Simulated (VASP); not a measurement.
**Be24NO: single point with PBE**

Be24NO, a slab with vacuum:

```
CELL_PARAMETERS angstrom
4.52544 0.00000 0.00000
0.00000 7.13362 0.00000
0.00000 0.00000 22.36855
ATOMIC_POSITIONS crystal
Be 0.00000 0.37500 0.17882
Be 0.00000 0.87500 0.17882
Be 0.50000 0.37500 0.17882
Be 0.50000 0.87500 0.17882
Be 0.25000 0.12500 0.20802
Be 0.25000 0.62500 0.20802
Be 0.75000 0.12500 0.20802
Be 0.75000 0.62500 0.20802
Be 0.25000 0.37500 0.26643
Be 0.25000 0.87500 0.26643
Be 0.75000 0.37500 0.26643
Be 0.75000 0.87500 0.26643
Be 0.00000 0.12500 0.29031
Be 0.00000 0.62500 0.29031
Be 0.50000 0.12500 0.29031
Be 0.50000 0.62500 0.29031
Be 0.00000 0.37500 0.35468
Be 0.00000 0.87500 0.35468
Be 0.50000 0.37500 0.35468
Be 0.50000 0.87500 0.35468
Be 0.25000 0.12500 0.37412
Be 0.25000 0.62500 0.37412
Be 0.75000 0.12500 0.37412
Be 0.75000 0.62500 0.37412
N 0.75000 0.45833 0.43313
O 0.75000 0.45833 0.48589
```

| Quantity | Value |
| --- | --- |
| Program | VASP 6.6.1 |
| Task | single point |
| Functional | PBE |
| Potentials or basis | VASP PAW PBE potentials, release 64 (Be, N, O) |
| Cutoff | 520 eV |
| k mesh | 6 × 4 × 1 |
| Occupations | gaussian, width 0.1 eV |
| Spin | collinear spin, ferromagnetic start |
| Starting moments | [0.0, 0.0, 0.0, 0.0, 0.0, 0.0, 0.0, 0.0, 0.0, 0.0, 0.0, 0.0, 0.0, 0.0, 0.0, 0.0, 0.0, 0.0, 0.0, 0.0, 0.0, 0.0, 0.0, 0.0, 1.0, 0.0] μB |
| Dipole correction | yes |
| Further INCAR settings | ALGO = Normal; EDIFF = 1e-06; NBANDS = 52; NELMDL = -8 |

```json
{"Largest force": "3.994 eV/Å", "Net moment": "0.00 μB per cell", "Valence electrons inside the program's atomic spheres": "Be 1.02, 1.16, 1.17, 1.18, 1.21, 1.14, 1.08, 1.07 (each value once); N 3.73; O 5.08"}
```

Forces on the atoms (eV/Å):
```
Be  -0.002 -0.029  0.477
Be   0.017  0.009  0.449
Be   0.002 -0.029  0.477
Be  -0.017  0.009  0.449
Be   0.000  0.040 -0.736
Be   0.000  0.010 -0.770
Be   0.000  0.026 -0.735
Be   0.000 -0.050 -0.535
Be   0.000 -0.059 -0.006
Be   0.000 -0.010  0.255
Be   0.000 -0.033  0.304
Be   0.000 -0.005  0.148
Be  -0.004  0.017  0.036
Be  -0.089 -0.069  0.195
Be   0.004  0.017  0.036
Be   0.089 -0.069  0.195
Be   0.442 -0.415  0.057
Be   0.015  0.139  0.030
Be  -0.442 -0.415  0.057
Be  -0.015  0.139  0.030
Be   0.000  0.047 -0.055
Be   0.000  0.065 -0.279
Be   0.000 -0.112  0.036
Be   0.000 -0.139  0.995
N    0.000  1.653 -3.636
O    0.000 -0.738  2.524
```

Levels at points of the mesh, in eV from the Fermi level:
Spin up:
```tsv
k point	band 27	band 28	band 29	band 30	band 31	band 32	band 33	band 34
(0.00, 0.00, 0.00)	-1.02	-0.66	-0.41	-0.20	0.41	0.79	0.96	1.25
(0.50, 0.00, 0.00)	-0.51	0.15	0.35	0.73	0.77	1.31	1.35	1.36
(0.00, 0.50, 0.00)	-1.10	-1.09	-0.96	-0.20	0.19	0.34	0.61	1.29
(0.50, 0.50, 0.00)	-0.82	-0.55	-0.23	0.25	0.25	0.39	1.01	1.24
```
Spin down:
| k point | band 27 | band 28 | band 29 | band 30 | band 31 | band 32 | band 33 | band 34 |
| --- | --- | --- | --- | --- | --- | --- | --- | --- |
| (0.00, 0.00, 0.00) | -1.02 | -0.66 | -0.41 | -0.20 | 0.41 | 0.79 | 0.96 | 1.25 |
| (0.50, 0.00, 0.00) | -0.51 | 0.15 | 0.35 | 0.73 | 0.77 | 1.31 | 1.35 | 1.36 |
| (0.00, 0.50, 0.00) | -1.10 | -1.09 | -0.96 | -0.20 | 0.19 | 0.34 | 0.61 | 1.29 |
| (0.50, 0.50, 0.00) | -0.82 | -0.55 | -0.23 | 0.25 | 0.25 | 0.39 | 1.01 | 1.24 |

Run time: 61 min on 1 thread of Oxide Virtual Turin-like Processor, on a shared host, peak memory 1.3 GiB.

Caveat: the standard files for N, O and F lose accuracy on very short bonds.
